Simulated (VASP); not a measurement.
# Ga2O3 (R-3c) in VASP: further runs

Aim: see how the results for Ga2O3 move with the level of theory and the settings. Levels: PBE, LDA. Tasks: single point.

All numbers are computed with VASP 6.6.1; they aren't measurements. Logs are shortened: lines on timing, memory, paths and dates and some standing lists are left out, and cuts for length are marked.

### Step 1. The cell of the first run

It takes space group R-3c (No. 167, trigonal). Conventional cell: a = 5.058 Å, b = 5.058 Å, c = 13.624 Å, α = 90.00°, β = 90.00°, γ = 120.00°. Within 2.6 Å of Ga (site symmetry 3) lie 6 O at 1.95 to 2.10 Å. Within 2.9 Å of O (site symmetry 2) lie 4 Ga at 1.95 to 2.10 Å and 8 O at 2.66 to 2.88 Å. O (site symmetry 2) has 4 Ga at 1.95 to 2.10 Å and 8 O at 2.66 to 2.88 Å within 2.9 Å.

### Step 2. Single point, PBE

INCAR reads:

```
ALGO = Normal ; EDIFF = 1E-6
ENCUT = 600 ; GGA = PE
GGA_COMPAT = False ; ISIF = 2
ISMEAR = -1 ; LASPH = True
LCHARG = False ; LREAL = Auto
LWAVE = False ; NBANDS = 202
NELM = 120 ; PREC = Accurate
SIGMA = 0.01
```

KPOINTS reads:

```
k-points
0
Gamma
  1 1 1
```

POSCAR reads:

```
Ga2O3
1.0
    2.5289754500      1.4601046700      4.5413080100
   -5.0579508900      2.9202093400      9.0826160100
    0.0000000000     -5.8404185800      9.0826160400
Ga O
16 24
Direct
    0.8558413500      0.4279206750      0.4279206750
    0.6441586500      0.3220793250      0.3220793250
    0.1441586500      0.0720793250      0.0720793250
    0.3558413500      0.1779206750      0.1779206750
    0.8558413500      0.4279206750      0.9279206750
    0.6441586500      0.3220793250      0.8220793250
    0.1441586500      0.0720793250      0.5720793250
    0.3558413500      0.1779206750      0.6779206750
    0.8558413500      0.9279206750      0.4279206750
    0.6441586500      0.8220793250      0.3220793250
    0.1441586500      0.5720793250      0.0720793250
    0.3558413500      0.6779206750      0.1779206750
    0.8558413500      0.9279206750      0.9279206750
    0.6441586500      0.8220793250      0.8220793250
    0.1441586500      0.5720793250      0.5720793250
    0.3558413500      0.6779206750      0.6779206750
    0.7500000000      0.2234501550      0.0265498450
    0.4469003100      0.0265498450      0.3750000000
    0.0530996900      0.3750000000      0.2234501550
    0.2500000000      0.2765498450      0.4734501550
    0.9469003100      0.1250000000      0.2765498450
    0.5530996900      0.4734501550      0.1250000000
    0.7500000000      0.2234501550      0.5265498450
    0.4469003100      0.0265498450      0.8750000000
    0.0530996900      0.3750000000      0.7234501550
    0.2500000000      0.2765498450      0.9734501550
    0.9469003100      0.1250000000      0.7765498450
    0.5530996900      0.4734501550      0.6250000000
    0.7500000000      0.7234501550      0.0265498450
    0.4469003100      0.5265498450      0.3750000000
    0.0530996900      0.8750000000      0.2234501550
    0.2500000000      0.7765498450      0.4734501550
    0.9469003100      0.6250000000      0.2765498450
    0.5530996900      0.9734501550      0.1250000000
    0.7500000000      0.7234501550      0.5265498450
    0.4469003100      0.5265498450      0.8750000000
    0.0530996900      0.8750000000      0.7234501550
    0.2500000000      0.7765498450      0.9734501550
    0.9469003100      0.6250000000      0.7765498450
    0.5530996900      0.9734501550      0.6250000000
```

Potentials or basis: VASP PAW PBE potentials, release 64 (Ga_d, O).

On the command line:

```sh
cat potpaw_PBE.64/Ga_d/POTCAR potpaw_PBE.64/O/POTCAR > POTCAR
mpirun -np 1 vasp_gam > vasp.out
```

OUTCAR:

```text
EDIFF = 1E-6
   ENCUT = 600
   GGA = PE
   ISIF = 2
   ISMEAR = -1
   LASPH = True
   LREAL = Auto
   NELM = 120
   PREC = Accurate

 ion  position               nearest neighbor table
   1  0.856  0.428  0.428-  28 1.95  33 1.95  20 1.95  19 2.10  23 2.10  30 2.10   2 2.88
   2  0.644  0.322  0.322-  22 1.95  21 1.95  20 1.95  23 2.10  30 2.10  19 2.10   1 2.88
   3  0.144  0.072  0.072-  24 1.95  31 1.95  17 1.95  21 2.10  26 2.10  34 2.10   4 2.88
   4  0.356  0.178  0.178-  18 1.95  19 1.95  17 1.95  26 2.10  34 2.10  21 2.10   3 2.88
   5  0.856  0.428  0.928-  22 1.95  39 1.95  26 1.95  25 2.10  17 2.10  36 2.10   6 2.88
   6  0.644  0.322  0.822-  28 1.95  27 1.95  26 1.95  17 2.10  36 2.10  25 2.10   5 2.88
[... 8 lines left out ...]
  15  0.144  0.572  0.572-  30 1.95  25 1.95  35 1.95  39 2.10  32 2.10  28 2.10  16 2.88
  16  0.356  0.678  0.678-  36 1.95  37 1.95  35 1.95  32 2.10  28 2.10  39 2.10  15 2.88
  17  0.750  0.223  0.027-   4 1.95   3 1.95   6 2.10   5 2.10
[... 21 lines left out ...]
  39  0.947  0.625  0.777-   5 1.95  14 1.95  15 2.10  16 2.10
  40  0.553  0.973  0.625-   9 1.95  14 1.95   8 2.10   7 2.10

  LATTYP: Found a base centered monoclinic cell.
 ALAT       =    14.7964817495
 B/A-ratio  =     0.6836693984
 C/A-ratio  =     0.3648959286
 COS(beta)  =    -0.0893299994

  Lattice vectors:

 A1 = (   7.5869263400,  -1.4601046700,  -4.5413080000)
 A2 = (   2.5289754500,   7.3005232500,  -4.5413080300)
 A3 = (   2.5289754500,   1.4601046700,   4.5413080100)

Analysis of symmetry for initial positions (statically):
=====================================================================
 Subroutine PRICEL returns following result:

  LATTYP: Found a trigonal (rhomboedric) cell.
 ALAT       =     5.3991759413
 COS(alpha) =     0.5612023825

  Lattice vectors:

 A1 = (   2.5289754500,   1.4601046700,   4.5413080100)
 A2 = (  -2.5289754450,   1.4601046700,   4.5413080050)
 A3 = (   0.0000000000,  -2.9202092900,   4.5413080200)

   4 primitive cells build up your supercell.

 Routine SETGRP: Setting up the symmetry group for a
 base centered monoclinic supercell.

 Subroutine GETGRP returns: Found  4 space group operations
 (whereof  2 operations were pure point group operations)
 out of a pool of  4 trial point group operations.

The static configuration has the point symmetry S_2 .
 The point group associated with its full space group is C_2h.

Analysis of symmetry for dynamics (positions and initial velocities):
[... 119 lines left out ...]
   IBRION =     -1    ionic relax: 0-MD 1-quasi-New 2-CG
   NFREE  =      0    steps in history (QN), initial steepest desc. (CG)
   ISIF   =      2    stress and relaxation
   ISYM   =      2    0-nonsym 1-usesym 2-fastsym
   POTIM  = 0.5000    time-step for ionic-motion
   TEBEG  =    0.0;   TEEND  =   0.0 temperature during run
   PSTRESS=    0.0 pullay stress
   NELECT =     352.0000    total number of electrons
   NUPDOWN=      -1.0000    fix difference up-down
   EMIN   =  10.00;   EMAX   =-10.00  energy-range for DOS
   EFERMI =   0.00;   METHOD = LEGACY
   ISMEAR =    -1;   SIGMA  =   0.01  broadening in eV -4-tet -1-fermi 0-gaus
   EFERMI_NEDOS =   21; number of points for ismear=-14 and -15
   IALGO  =     38    algorithm
   IMIX   =      4    mixing-type and parameters
     AMIX     =   0.40;   BMIX     =  1.00
     AMIX_MAG =   1.60;   BMIX_MAG =  1.00
  volume/ion in A,a.u.               =      10.06        67.90
  Fermi-wavevector in a.u.,A,eV,Ry     =   1.565605  2.958564 33.349486  2.451118
  Thomas-Fermi vector in A             =   2.668056
   LORBIT       =      0    0 simple, 1 ext, 2 COOP (PROOUT), +10 PAW based schemes
   GGA     = PE    functional components
   LHFCALC =     F    Hartree Fock is set to
   AEXX    =    0.0000 exact exchange contribution
   IVDW    =     0    specifies the selected vdW correction
   LEPSILON=     F    determine dielectric tensor
   LRPA    =     F    only Hartree local field effects (RPA)
 non-spin polarized calculation
  energy-cutoff  :      600.00
  volume of cell :      402.46
 maximum number of plane-waves:      6711
 NGX is ok and might be reduce to    42

 number of electron     352.0000032 magnetization

 Free energy of the ion-electron system (eV)
  ---------------------------------------------------
  ext. energy  EPLUGINS =         0.00000000
  ---------------------------------------------------
  free energy    TOTEN  =      -234.58481312 eV

  energy without entropy =     -234.58481312  energy(sigma->0) =     -234.58481312

 E-fermi :   4.3612     XC(G=0): -11.9533

 val. band max:        4.0207214396   @ k =   0.0000   0.0000   0.0000
 cond. band min:       6.5125960108   @ k =   0.0000   0.0000   0.0000
 fundamental gap:      2.4918745712
 Fermi energy:         4.3612170241

 k-point     1 :       0.0000    0.0000    0.0000
  band No.  band energies     occupation
      1     -14.5391      2.00000
      2     -13.6674      2.00000
      3     -13.6674      2.00000
      4     -13.6582      2.00000
      5     -13.5760      2.00000
      6     -13.5760      2.00000
[... 180 lines left out ...]
    187      10.4941      0.00000
    188      10.4941      0.00000
 [bands above 188 left out]

------------------------ aborting loop because EDIFF is reached ----------------------------------------

  FORCE on cell =-STRESS in cart. coord.  units (eV):
  Direction    XX          YY          ZZ          XY          YZ          ZX
  --------------------------------------------------------------------------------------
  -------------------------------------------------------------------------------------
  Total       -1.1539025      4.4012602     -1.4589176     -4.8109120      0.3904491      0.6762775
  in kB       -4.5936606     17.5213202     -5.8079189    -19.1521351      1.5543691      2.6922461
  external PRESSURE =       2.3732469 kB  Pullay stress =       0.0000000 kB

 VOLUME and BASIS-vectors are now :
 -----------------------------------------------------------------------------
  energy-cutoff  :      600.00
  volume of cell :      402.46
      direct lattice vectors                 reciprocal lattice vectors
     2.528975450  1.460104670  4.541308010     0.197708523  0.114147069  0.073400291
    -5.057950890  2.920209340  9.082616010    -0.098854261  0.057073535  0.036700146
     0.000000000 -5.840418580  9.082616040    -0.000000000 -0.114147069  0.036700146

 POSITION                                       TOTAL-FORCE (eV/Angst)
 -----------------------------------------------------------------------------------
      0.00000      0.00000     11.65992         0.099151     -0.051146      0.056786
      0.00000      0.00000      8.77597        -0.005282     -0.111440     -0.056786
      0.00000      0.00000      1.96401        -0.099151      0.051146     -0.056786
      0.00000      0.00000      4.84796         0.005282      0.111440      0.056786
      0.00000     -2.92021     16.20123         0.099151     -0.051146      0.056786
      0.00000     -2.92021     13.31728        -0.005282     -0.111440     -0.056786
[... 32 lines left out ...]
     -0.76653     -1.32767     17.02991        -0.284908      0.433488      0.010709
     -3.52489      0.00000     17.02991        -0.232957      0.463481     -0.010709
 -----------------------------------------------------------------------------------
    total drift:                                0.000000      0.000000     -0.000000

  FREE ENERGIE OF THE ION-ELECTRON SYSTEM (eV)
  ---------------------------------------------------
  free  energy   TOTEN  =      -234.5848131207 eV

  energy  without entropy=     -234.5848131207  energy(sigma->0) =     -234.58481312
```

OSZICAR:

```text
N       E                     dE             d eps       ncg     rms          rms(c)
DAV:   1     0.891327280577E+04    0.89133E+04   -0.17370E+05   596   0.392E+03
DAV:   2     0.260313659840E+04   -0.63101E+04   -0.57819E+04   404   0.113E+03
DAV:   3     0.200187256922E+03   -0.24029E+04   -0.22732E+04   532   0.406E+02
DAV:   4    -0.236453901373E+03   -0.43664E+03   -0.42126E+03   504   0.173E+02
DAV:   5    -0.268092593418E+03   -0.31639E+02   -0.31197E+02   512   0.507E+01    0.332E+01
DAV:   6    -0.233580735209E+03    0.34512E+02   -0.13300E+02   728   0.617E+01    0.925E+00
DAV:   7    -0.234674331734E+03   -0.10936E+01   -0.17619E+01   464   0.120E+01    0.639E+00
DAV:   8    -0.234649482449E+03    0.24849E-01   -0.23843E+00   600   0.699E+00    0.177E+00
DAV:   9    -0.234577309842E+03    0.72173E-01   -0.61524E-01   568   0.497E+00    0.307E-01
DAV:  10    -0.234583347410E+03   -0.60376E-02   -0.61580E-02   576   0.967E-01    0.151E-01
DAV:  11    -0.234584798334E+03   -0.14509E-02   -0.66066E-03   496   0.389E-01    0.688E-02
DAV:  12    -0.234584768276E+03    0.30058E-04   -0.13364E-03   504   0.251E-01    0.244E-02
DAV:  13    -0.234584817230E+03   -0.48954E-04   -0.56476E-04   648   0.667E-02    0.221E-02
DAV:  14    -0.234584813598E+03    0.36318E-05   -0.10674E-04   568   0.439E-02    0.933E-03
DAV:  15    -0.234584813080E+03    0.51751E-06   -0.12650E-05   528   0.167E-02    0.168E-03
DAV:  16    -0.234584813121E+03   -0.40367E-07   -0.27205E-06   328   0.536E-03
   1 F= -.23458481E+03 E0= -.23458481E+03  d E =-.423572E-14
```

stdout:

```text
POSCAR found type information on POSCAR GaO
 POSCAR found :  2 types and      40 ions
 scaLAPACK will be used
 LDA part: xc-table for (Slater+PW92), standard interpolation
 POSCAR, INCAR and KPOINTS ok, starting setup
 FFT: planning ... GRIDC
 FFT: planning ... GRID_SOFT
 FFT: planning ... GRID
 WAVECAR not read
 entering main loop
```

It took 13 min on 1 thread of Intel Xeon 8259CL, shared host; peak memory 0.74 GiB.

What came out:

- Free energy: -234.5848 eV
- Pressure: 0.2 GPa
- Largest force: 0.799 eV/Å
- Band gap on the k mesh: 2.49 eV

Forces in eV/Å, atoms in the order of the input:
```
Ga   0.099 -0.051  0.057
Ga  -0.005 -0.111 -0.057
Ga  -0.099  0.051 -0.057
Ga   0.005  0.111  0.057
Ga   0.099 -0.051  0.057
Ga  -0.005 -0.111 -0.057
Ga  -0.099  0.051 -0.057
Ga   0.005  0.111  0.057
Ga   0.099 -0.051  0.057
Ga  -0.005 -0.111 -0.057
Ga  -0.099  0.051 -0.057
Ga   0.005  0.111  0.057
Ga   0.099 -0.051  0.057
Ga  -0.005 -0.111 -0.057
Ga  -0.099  0.051 -0.057
Ga   0.005  0.111  0.057
O    0.399 -0.692  0.000
O    0.233 -0.463  0.011
O    0.285 -0.433 -0.011
O   -0.399  0.692  0.000
O   -0.285  0.433  0.011
O   -0.233  0.463 -0.011
O    0.399 -0.692  0.000
O    0.233 -0.463  0.011
O    0.285 -0.433 -0.011
O   -0.399  0.692  0.000
O   -0.285  0.433  0.011
O   -0.233  0.463 -0.011
O    0.399 -0.692  0.000
O    0.233 -0.463  0.011
O    0.285 -0.433 -0.011
O   -0.399  0.692  0.000
O   -0.285  0.433  0.011
O   -0.233  0.463 -0.011
O    0.399 -0.692  0.000
O    0.233 -0.463  0.011
O    0.285 -0.433 -0.011
O   -0.399  0.692  0.000
O   -0.285  0.433  0.011
O   -0.233  0.463 -0.011
```

Levels at points of the mesh, in eV from the valence-band top:
```csv
k point,band 172,band 173,band 174,band 175,band 176,band 177,band 178,band 179,band 180,band 181
"(0.00, 0.00, 0.00)",-0.01,-0.01,0.00,0.00,0.00,2.49,6.11,6.11,6.11,6.11
```

Caveat: the k points lie up to 1.17 Å⁻¹ apart. A k mesh can miss the band edges.

### Step 3. Single point, LDA

INCAR reads:

```
SYSTEM = Ga2O3
PREC = Accurate ; ENCUT = 600
EDIFF = 1E-6 ; ISMEAR = -1
SIGMA = 0.01 ; LREAL = Auto
LASPH = .True. ; NELM = 120
ALGO = Normal ; ISIF = 2
LWAVE = .False. ; LCHARG = .False.
GGA = CA ; NBANDS = 202
GGA_COMPAT = .False.
```

KPOINTS reads:

```
Automatic mesh
0
Gamma
  1 1 1
  0.25 0.25 0.25
```

POSCAR is that of step 2.

Potentials or basis: VASP PAW LDA potentials, release 64 (Ga_d, O).

On the command line:

```sh
cat potpaw_LDA.64/Ga_d/POTCAR potpaw_LDA.64/O/POTCAR > POTCAR
mpirun -np 1 vasp_std > vasp.out
```

It took 13 min on 1 thread of Intel Xeon 8259CL, shared host; peak memory 0.56 GiB.

Results (log left out):

```yaml
Free_energy: -272.0723 eV
Pressure: -12.5 GPa
Largest_force: 0.073 eV/Å
Band_gap_on_the_k_mesh: 3.53 eV
```

Forces in eV/Å, atoms in the order of the input:
```
Ga  -0.001  0.002 -0.058
Ga  -0.001  0.002  0.058
Ga   0.001 -0.002  0.058
Ga   0.001 -0.002 -0.058
Ga  -0.001  0.002 -0.058
Ga  -0.001  0.002  0.058
Ga   0.001 -0.002  0.058
Ga   0.001 -0.002 -0.058
Ga  -0.001  0.002 -0.058
Ga  -0.001  0.002  0.058
Ga   0.001 -0.002  0.058
Ga   0.001 -0.002 -0.058
Ga  -0.001  0.002 -0.058
Ga  -0.001  0.002  0.058
Ga   0.001 -0.002  0.058
Ga   0.001 -0.002 -0.058
O   -0.036  0.063  0.000
O    0.057 -0.003 -0.003
O   -0.026 -0.051  0.003
O    0.036 -0.063  0.000
O    0.026  0.051 -0.003
O   -0.057  0.003  0.003
O   -0.036  0.063  0.000
O    0.057 -0.003 -0.003
O   -0.026 -0.051  0.003
O    0.036 -0.063  0.000
O    0.026  0.051 -0.003
O   -0.057  0.003  0.003
O   -0.036  0.063  0.000
O    0.057 -0.003 -0.003
O   -0.026 -0.051  0.003
O    0.036 -0.063  0.000
O    0.026  0.051 -0.003
O   -0.057  0.003  0.003
O   -0.036  0.063  0.000
O    0.057 -0.003 -0.003
O   -0.026 -0.051  0.003
O    0.036 -0.063  0.000
O    0.026  0.051 -0.003
O   -0.057  0.003  0.003
```

Stress tensor (GPa, compression positive):
```
-12.80  -0.10  -0.13
 -0.10 -12.69  -0.08
 -0.13  -0.08 -12.15
```

Levels at points of the mesh, in eV from the valence-band top:
```csv
k point,band 173,band 174,band 175,band 176,band 177,band 178,band 179,band 180
"(0.25, 0.25, 0.25)",-0.20,-0.20,-0.16,0.00,3.53,5.97,5.97,6.10
```

Caveat: the k points lie up to 1.17 Å⁻¹ apart; a shifted mesh leaves out Γ, where band edges can lie. A k mesh can miss the band edges.
